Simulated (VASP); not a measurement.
# Fe2O3 (R-3c) in VASP: single point with PBE

Aim: the single point of Fe2O3 with PBE.

Everything below comes from runs of VASP 6.6.1. Logs are shortened: lines on timing, memory, paths and dates and some standing lists are left out, and cuts for length are marked.

**1. The cell of the first run**

Symmetry: R-3c, No. 167, trigonal system. Conventional cell: a = 4.773 Å, b = 4.773 Å, c = 13.304 Å, α = 90.00°, β = 90.00°, γ = 120.00°. Fe (site symmetry 3) has 6 O at 1.89 to 1.96 Å and 1 Fe at 2.54 Å within 2.6 Å. O (site symmetry 2) has 4 Fe at 1.89 to 1.96 Å and 12 O at 2.59 to 2.84 Å within 2.9 Å.

**2. Single point, PBE**

INCAR

```
SYSTEM = Fe2O3
PREC = Accurate
ENCUT = 600
EDIFF = 1E-6
ISMEAR = 0
SIGMA = 0.05
LREAL = .FALSE.
LASPH = .TRUE.
NELM = 120
ALGO = Normal
ISIF = 2
LWAVE = .FALSE.
LCHARG = .FALSE.
GGA = PE
NBANDS = 45
GGA_COMPAT = .FALSE.
```

KPOINTS

```
regular mesh
0
G
  6 6 6
  0 0 0
```

POSCAR

```
Fe2O3
1.0
    2.3865028664      1.3778480723      4.4345385194
   -2.3865028664      1.3778480723      4.4345385194
    0.0000000000     -2.7556961446      4.4345385194
Fe O
4 6
Direct
    0.3454541922      0.3454541922      0.3454541922
    0.1545458078      0.1545458078      0.1545458078
    0.6545458078      0.6545458078      0.6545458078
    0.8454541922      0.8454541922      0.8454541922
    0.5632180980      0.9367819020      0.2500000000
    0.2500000000      0.5632180980      0.9367819020
    0.9367819020      0.2500000000      0.5632180980
    0.4367819020      0.0632180980      0.7500000000
    0.7500000000      0.4367819020      0.0632180980
    0.0632180980      0.7500000000      0.4367819020
```

Potentials or basis: VASP PAW PBE potentials, release 64 (Fe, O).

The run is started by

```sh
$ cat potpaw_PBE.64/Fe/POTCAR potpaw_PBE.64/O/POTCAR > POTCAR
$ mpirun -np 1 vasp_std > vasp.out
```

OUTCAR:

```text
SYSTEM = Fe2O3
   PREC = Accurate
   ENCUT = 600
   EDIFF = 1E-6
   ISMEAR = 0
   LREAL = .FALSE.
   LASPH = .TRUE.
   NELM = 120
   ISIF = 2
   GGA = PE

 ion  position               nearest neighbor table
   1  0.345  0.345  0.345-   9 1.89   8 1.89  10 1.89   7 1.96   6 1.96   5 1.96   2 2.54   3 2.77
                             3 2.77   3 2.77
   2  0.155  0.155  0.155-  10 1.89   8 1.89   9 1.89   7 1.96   6 1.96   5 1.96   1 2.54   4 2.77
                             4 2.77   4 2.77
   3  0.655  0.655  0.655-   6 1.89   5 1.89   7 1.89   9 1.96  10 1.96   8 1.96   4 2.54   1 2.77
                             1 2.77   1 2.77
   4  0.845  0.845  0.845-   7 1.89   5 1.89   6 1.89   9 1.96  10 1.96   8 1.96   3 2.54   2 2.77
                             2 2.77   2 2.77
   5  0.563  0.937  0.250-   3 1.89   4 1.89   1 1.96   2 1.96
   6  0.250  0.563  0.937-   3 1.89   4 1.89   1 1.96   2 1.96
   7  0.937  0.250  0.563-   4 1.89   3 1.89   1 1.96   2 1.96
   8  0.437  0.063  0.750-   1 1.89   2 1.89   3 1.96   4 1.96
   9  0.750  0.437  0.063-   1 1.89   2 1.89   3 1.96   4 1.96
  10  0.063  0.750  0.437-   2 1.89   1 1.89   3 1.96   4 1.96

  LATTYP: Found a trigonal (rhomboedric) cell.
 ALAT       =     5.2210145682
 COS(alpha) =     0.5821271970

  Lattice vectors:

 A1 = (   2.3865028664,   1.3778480723,   4.4345385194)
 A2 = (  -2.3865028664,   1.3778480723,   4.4345385194)
 A3 = (   0.0000000000,  -2.7556961446,   4.4345385194)

Analysis of symmetry for initial positions (statically):
=====================================================================
 Subroutine PRICEL returns:
 Original cell was already a primitive cell.

 Routine SETGRP: Setting up the symmetry group for a
 trigonal (rhombohedral) supercell.

 Subroutine GETGRP returns: Found 12 space group operations
 (whereof  6 operations were pure point group operations)
 out of a pool of 12 trial point group operations.

The static configuration has the point symmetry S_6 .
 The point group associated with its full space group is D_3d.

Analysis of symmetry for dynamics (positions and initial velocities):
=====================================================================
 Subroutine PRICEL returns:
 Original cell was already a primitive cell.

 Routine SETGRP: Setting up the symmetry group for a
 trigonal (rhombohedral) supercell.

 Subroutine GETGRP returns: Found 12 space group operations
 (whereof  6 operations were pure point group operations)
 out of a pool of 12 trial point group operations.

The dynamic configuration has the point symmetry S_6 .
 The point group associated with its full space group is D_3d.

 Subroutine INISYM returns: Found 12 space group operations
 (whereof  6 operations are pure point group operations),
 and found     1 'primitive' translations

----------------------------------------------------------------------------------------

                                     Primitive cell

  volume of cell :      87.4909

  direct lattice vectors                    reciprocal lattice vectors
     2.386502866  1.377848072  4.434538519     0.209511586  0.120961570  0.075167536
    -2.386502866  1.377848072  4.434538519    -0.209511586  0.120961570  0.075167536
     0.000000000 -2.755696145  4.434538519     0.000000000 -0.241923141  0.075167536

  length of vectors
     5.221014568  5.221014568  5.221014568     0.253331728  0.253331728  0.253331728

  position of ions in fractional coordinates (direct lattice)
     0.345454192  0.345454192  0.345454192
     0.154545808  0.154545808  0.154545808
     0.654545808  0.654545808  0.654545808
     0.845454192  0.845454192  0.845454192
     0.563218098  0.936781902  0.250000000
     0.250000000  0.563218098  0.936781902
     0.936781902  0.250000000  0.563218098
     0.436781902  0.063218098  0.750000000
     0.750000000  0.436781902  0.063218098
     0.063218098  0.750000000  0.436781902

  ion indices of the primitive-cell ions
   primitive index   ion index
                 1           1
                 2           2
                 3           3
                 4           4
                 5           5
                 6           6
                 7           7
                 8           8
                 9           9
                10          10

----------------------------------------------------------------------------------------

 KPOINTS: regular mesh

Automatic generation of k-mesh.
 Grid dimensions read from file:
 generate k-points for:    6    6    6

 Generating k-lattice:

  Cartesian coordinates                     Fractional coordinates (reciprocal lattice)
     0.034918598  0.020160262  0.012527923     0.166666667  0.000000000 -0.000000000
    -0.034918598  0.020160262  0.012527923     0.000000000  0.166666667 -0.000000000
     0.000000000 -0.040320523  0.012527923    -0.000000000 -0.000000000  0.166666667

  Length of vectors
     0.042221955  0.042221955  0.042221955

  Shift w.r.t. Gamma in fractional coordinates (k-lattice)
     0.000000000  0.000000000  0.000000000

 Subroutine IBZKPT returns following result:
 ===========================================

 Found     32 irreducible k-points:

 Following reciprocal coordinates:
            Coordinates               Weight
  0.000000  0.000000  0.000000      1.000000
  0.166667  0.000000  0.000000      6.000000
  0.333333  0.000000  0.000000      6.000000
  0.500000  0.000000  0.000000      3.000000
  0.166667  0.166667  0.000000      6.000000
  0.333333  0.166667  0.000000     12.000000
[... 16 lines left out ...]
  0.500000  0.500000  0.166667      6.000000
 -0.333333  0.500000  0.166667     12.000000
 [... further k-points ...]
   k-points           NKPTS =     32   k-points in BZ     NKDIM =     32   number of bands    NBANDS=     45
   number of dos      NEDOS =    301   number of ions     NIONS =     10
   total plane-waves  NPLWV =  74088
   dimension x,y,z NGX =    42 NGY =   42 NGZ =   42
   dimension x,y,z NGXF=    84 NGYF=   84 NGZF=   84
   ions per type =               4   6
   NGX,Y,Z   is equivalent  to a cutoff of  13.37, 13.37, 13.37 a.u.
   NGXF,Y,Z  is equivalent  to a cutoff of  26.75, 26.75, 26.75 a.u.
 SYSTEM =  Fe2O3
   PREC   = accura    normal or accurate (medium, high low for compatibility)
   ISTART =      0    job   : 0-new  1-cont  2-samecut
   ICHARG =      2    charge: 1-file 2-atom 10-const
   ISPIN  =      1    spin polarized calculation?
   LNONCOLLINEAR =      F non collinear calculations
   LSORBIT =      F    spin-orbit coupling
   LASPH  =      T    aspherical Exc in radial PAW
   ENCUT  =  600.0 eV  44.10 Ry    6.64 a.u.  10.43 10.43 10.43*2*pi/ulx,y,z
   NELM   =    120;   NELMIN=  2; NELMDL= -5     # of ELM steps
   EDIFF  = 0.1E-05   stopping-criterion for ELM
   LREAL  =      F    real-space projection
   EDIFFG = 0.1E-04   stopping-criterion for IOM
   NSW    =      0    number of steps for IOM
   IBRION =     -1    ionic relax: 0-MD 1-quasi-New 2-CG
   NFREE  =      0    steps in history (QN), initial steepest desc. (CG)
   ISIF   =      2    stress and relaxation
   ISYM   =      2    0-nonsym 1-usesym 2-fastsym
   POTIM  = 0.5000    time-step for ionic-motion
   TEBEG  =    0.0;   TEEND  =   0.0 temperature during run
   PSTRESS=    0.0 pullay stress
   NELECT =      68.0000    total number of electrons
   NUPDOWN=      -1.0000    fix difference up-down
   EMIN   =  10.00;   EMAX   =-10.00  energy-range for DOS
   EFERMI =   0.00;   METHOD = LEGACY
   ISMEAR =     0;   SIGMA  =   0.05  broadening in eV -4-tet -1-fermi 0-gaus
   EFERMI_NEDOS =   21; number of points for ismear=-14 and -15
   IALGO  =     38    algorithm
   IMIX   =      4    mixing-type and parameters
     AMIX     =   0.40;   BMIX     =  1.00
     AMIX_MAG =   1.60;   BMIX_MAG =  1.00
  volume/ion in A,a.u.               =       8.75        59.04
  Fermi-wavevector in a.u.,A,eV,Ry     =   1.505186  2.844389 30.825150  2.265585
  Thomas-Fermi vector in A             =   2.616068
   LORBIT       =      0    0 simple, 1 ext, 2 COOP (PROOUT), +10 PAW based schemes
   GGA     = PE    functional components
   LHFCALC =     F    Hartree Fock is set to
   AEXX    =    0.0000 exact exchange contribution
   IVDW    =     0    specifies the selected vdW correction
   LEPSILON=     F    determine dielectric tensor
   LRPA    =     F    only Hartree local field effects (RPA)
 non-spin polarized calculation
 Gauss-broadening in eV      SIGMA  =   0.05
  energy-cutoff  :      600.00
  volume of cell :       87.49
 maximum number of plane-waves:      2951
 NGX is ok and might be reduce to    42

 number of electron      68.0000005 magnetization

 Free energy of the ion-electron system (eV)
  ---------------------------------------------------
  ext. energy  EPLUGINS =         0.00000000
  ---------------------------------------------------
  free energy    TOTEN  =       -74.00348072 eV

  energy without entropy =      -73.98091038  energy(sigma->0) =      -73.99219555

 E-fermi :   5.3105     XC(G=0): -12.4392

 val. band max:        5.3104338897   @ k =   0.5000   0.1667   0.0000
 cond. band min:       5.3224330991   @ k =   0.5000   0.3333   0.0000
 fundamental gap:      0.0119992094
 Fermi energy:         5.3105386832

 k-point     1 :       0.0000    0.0000    0.0000
  band No.  band energies     occupation
      1     -15.5780      2.00000
      2     -13.6993      2.00000
      3     -13.6704      2.00000
      4     -13.6704      2.00000
      5     -13.5262      2.00000
      6     -13.5262      2.00000
[... 37 lines left out ...]
     44       8.2725      0.00000
     45      11.2235      0.00000
[... 1063 lines left out ...]
      5     -13.6534      2.00000
      6     -13.6145      2.00000
[... 37 lines left out ...]
     44       8.0551      0.00000
     45      14.9726      0.00000

 [... further k-points ...]

------------------------ aborting loop because EDIFF is reached ----------------------------------------

  FORCE on cell =-STRESS in cart. coord.  units (eV):
  Direction    XX          YY          ZZ          XY          YZ          ZX
  --------------------------------------------------------------------------------------
  -------------------------------------------------------------------------------------
  Total       -0.4639436     -0.4639436      0.0209995      0.0000000      0.0000000      0.0000000
  in kB       -8.4959667     -8.4959667      0.3845531      0.0000000      0.0000000      0.0000000
  external PRESSURE =      -5.5357934 kB  Pullay stress =       0.0000000 kB

 VOLUME and BASIS-vectors are now :
 -----------------------------------------------------------------------------
  energy-cutoff  :      600.00
  volume of cell :       87.49
      direct lattice vectors                 reciprocal lattice vectors
     2.386502866  1.377848072  4.434538519     0.209511586  0.120961570  0.075167536
    -2.386502866  1.377848072  4.434538519    -0.209511586  0.120961570  0.075167536
     0.000000000 -2.755696145  4.434538519     0.000000000 -0.241923141  0.075167536

 POSITION                                       TOTAL-FORCE (eV/Angst)
 -----------------------------------------------------------------------------------
      0.00000      0.00000      4.59579         0.000000      0.000000      0.199906
      0.00000      0.00000      2.05602         0.000000      0.000000     -0.199906
      0.00000      0.00000      8.70783         0.000000      0.000000     -0.199906
      0.00000      0.00000     11.24760         0.000000      0.000000      0.199906
     -0.89151      1.37785      7.76044         0.242602      0.000000     -0.000000
     -0.74750     -1.46100      7.76044        -0.121301      0.210100     -0.000000
      1.63901      0.08315      7.76044        -0.121301     -0.210100     -0.000000
      0.89151     -1.37785      5.54317        -0.242602      0.000000     -0.000000
      0.74750      1.46100      5.54317         0.121301     -0.210100     -0.000000
     -1.63901     -0.08315      5.54317         0.121301      0.210100     -0.000000
 -----------------------------------------------------------------------------------
    total drift:                               -0.000000     -0.000000     -0.000000

  FREE ENERGIE OF THE ION-ELECTRON SYSTEM (eV)
  ---------------------------------------------------
  free  energy   TOTEN  =       -74.0034807191 eV

  energy  without entropy=      -73.9809103830  energy(sigma->0) =      -73.99219555
```

Run time: 4.2 min. Hardware: 1 thread of Intel Xeon 8481C, shared host; peak memory 0.31 GiB.

What came out:

```yaml
Free_energy: -74.0035 eV
Pressure: -0.6 GPa
Largest_force: 0.243 eV/Å
Band_gap_on_the_k_mesh: zero (bands 34 and 35 overlap by 0.36 eV)
```

Forces on the atoms (eV/Å):
```
Fe   0.000  0.000  0.200
Fe   0.000  0.000 -0.200
Fe   0.000  0.000 -0.200
Fe   0.000  0.000  0.200
O    0.243  0.000  0.000
O   -0.121  0.210  0.000
O   -0.121 -0.210  0.000
O   -0.243  0.000  0.000
O    0.121 -0.210  0.000
O    0.121  0.210  0.000
```

Caveat: the run has no spin polarisation; semilocal functionals often make such compounds metallic where correlation or magnetic order opens a gap, which also shifts bond lengths. With open d or f shells a metallic result of PBE can be an artefact of self-interaction; +U or a hybrid may open a gap.
